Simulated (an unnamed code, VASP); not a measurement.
Two plane-wave programs on Be2ZnTe2O

The input INCAR:

```
SYSTEM = Be2ZnTe2O
PREC = Accurate
ENCUT = 600
EDIFF = 1E-6
ISMEAR = 0
SIGMA = 0.1
LREAL = .False.
LASPH = .True.
NELM = 80
ALGO = Normal
ISIF = 3
LWAVE = .False.
LCHARG = .False.
GGA = PE
IBRION = 2
NSW = 90
EDIFFG = -0.04
```

File KPOINTS:

```
regular mesh
0
Gamma
  6 6 6
  0 0 0
```

The input POSCAR:

```
Be2ZnTe2O
1.0
   -2.0784943500      2.0784943500      5.4944008300
    2.0784943500     -2.0784943500      5.4944008300
    2.0784943500      2.0784943500     -5.4944008300
Be Zn Te O
2 1 2 1
Direct
    0.3525790000      0.3525790000      0.0000000000
    0.6474210000      0.6474210000      0.0000000000
    0.5000000000      0.5000000000      0.0000000000
    0.2500000000      0.7500000000      0.5000000000
    0.7500000000      0.2500000000      0.5000000000
    0.0000000000      0.0000000000      0.0000000000
```

Input for the unnamed code:

```yaml
crystal:
  lattice:
    - [-2.07849435, 2.07849435, 5.49440083]
    - [2.07849435, -2.07849435, 5.49440083]
    - [2.07849435, 2.07849435, -5.49440083]
  atoms:
    - { symbol: Be, position: [0.352579, 0.352579, 0.0] }
    - { symbol: Be, position: [0.647421, 0.647421, 0.0] }
    - { symbol: Zn, position: [0.5, 0.5, 0.0] }
    - { symbol: Te, position: [0.25, 0.75, 0.5] }
    - { symbol: Te, position: [0.75, 0.25, 0.5] }
    - { symbol: O, position: [0.0, 0.0, 0.0] }
basis:
  ecutwfc: 420
kpoints:
  mp_grid: { grid: [6, 6, 6] }
hamiltonian:
  xc: pbe
scf:
  occupations: { method: gaussian, width: 0.1 }
  lower_state_search: "off"
output:
  forces: true
  stress: true
  eigenvalues: true
relax:
  adjacent_minimum: "off"
  f_tol: 0.04
  max_steps: 70
  cell: { stress_tol: 0.4 }
```

Change from the starting cell: species swapped into the CeB2Rh2C type (I4/mmm, No. 139).

Alike in both runs: task relaxation of cell and atoms; functional PBE; k mesh 6 × 6 × 6; occupations gaussian, width 0.1 eV; no spin polarisation.

|  | VASP | unnamed code |
| --- | --- | --- |
| version | VASP 6.6.1 | unnamed code |
| potentials or method | VASP PAW PBE potentials, release 64 (Be, Zn, Te, O), cutoff 600 eV | scalar-relativistic, plane waves, PAW |
| valence electrons in the cell | 34 | 54 |

|  | VASP | unnamed code | unnamed code less VASP |
| --- | --- | --- | --- |
| gap on the k mesh at the Fermi level, each at its own relaxed structure (eV) | none | none | - |
| relaxed volume (Å³/atom) | 20.64 | 20.68 | +0.033 |
| relaxed cell length with the largest relative difference (Å) | 6.405 | 6.445 | +0.0396 |

A gap of «none» marks a metal or a gap that the smearing closes. VASP's potentials hold 34 valence electrons a cell and the unnamed code's 54, so a difference there can come from the potentials and not from the codes.

Spin-orbit coupling is off throughout. Noted on VASP's run: the volume moved by over 15 %.

Cost of the runs:

- unnamed code: 187 s of wall time on 1 thread of an Intel Xeon Platinum 8259CL (Skylake/Cascade Lake), started by `dft run input.yaml --threads 1 --pin off --max-ram 2560MiB --backend cpu --events-out ev --progress --plain --runs-dir out`.

Each time is that of a single run on a shared host, so it is rough. The unnamed code's time covers its whole relaxation, of 27 steps. The unnamed code was a development build.
